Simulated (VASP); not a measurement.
Input of a VASP 6.6.1 run:

INCAR

```
SYSTEM = Si
ALGO = Normal
EDIFF = 1E-6
ENCUT = 400
GGA = PE
GGA_COMPAT = .FALSE.
ISIF = 2
ISMEAR = 0
LASPH = .TRUE.
LCHARG = .FALSE.
LREAL = .FALSE.
LWAVE = .FALSE.
NBANDS = 48
NELM = 120
PREC = Accurate
SIGMA = 0.05
```

The input KPOINTS:

```
k-points
0
G
  2 2 2
  0 0 0
```

POSCAR

```
Si
1.0
    0.0000000000      5.4300000000      5.4300000000
    5.4300000000      0.0000000000      5.4300000000
    5.4300000000      5.4300000000      0.0000000000
Si
17
Direct
    0.0011992634     -0.0087342541      0.0005510129
    0.1225313076      0.1212804788      0.1216235727
    0.0175513812     -0.0058825046      0.4928926335
    0.1646030387      0.1074380295      0.6068253223
   -0.0078828729      0.4926049724     -0.0086208103
    0.1163367403      0.6167989871      0.1155516575
    0.0012666667      0.5016414365      0.4900524862
    0.1223475138      0.6229246777      0.6200771639
    0.4937486188     -0.0057392265      0.0166690608
    0.6074750460      0.1077297422      0.1637192449
    0.5231465009      0.0236124309      0.5223929098
    0.6502514733      0.1508487109      0.6493354512
    0.4908253223      0.5016667587      0.0004732044
    0.6207920810      0.6230677716      0.1215158379
    0.4935939227      0.5181084715      0.4928127072
    0.6071329650      0.6651972376      0.6065751381
    0.7883165746      0.2889464088      0.7872931860
```

Potentials or basis: VASP PAW PBE potentials, release 64 (Si).

The run is started by

```sh
$ cat potpaw_PBE.64/Si/POTCAR > POTCAR
$ mpirun -np 1 vasp_std > vasp.out
```

Estimate the pressure.

4.4 GPa.

Estimate the largest force.

0.015 eV/Å.

Stress tensor (GPa, compression positive):
```
 4.36 -0.50 -0.50
-0.50  4.35 -0.50
-0.50 -0.50  4.37
```

Caveat: the k points lie up to 0.50 Å⁻¹ apart.

Cost: the PBE single point behind this (17 atoms in its input) took 3.1 min on one MPI rank of Intel Xeon (Emerald Rapids). The host was shared with other jobs.
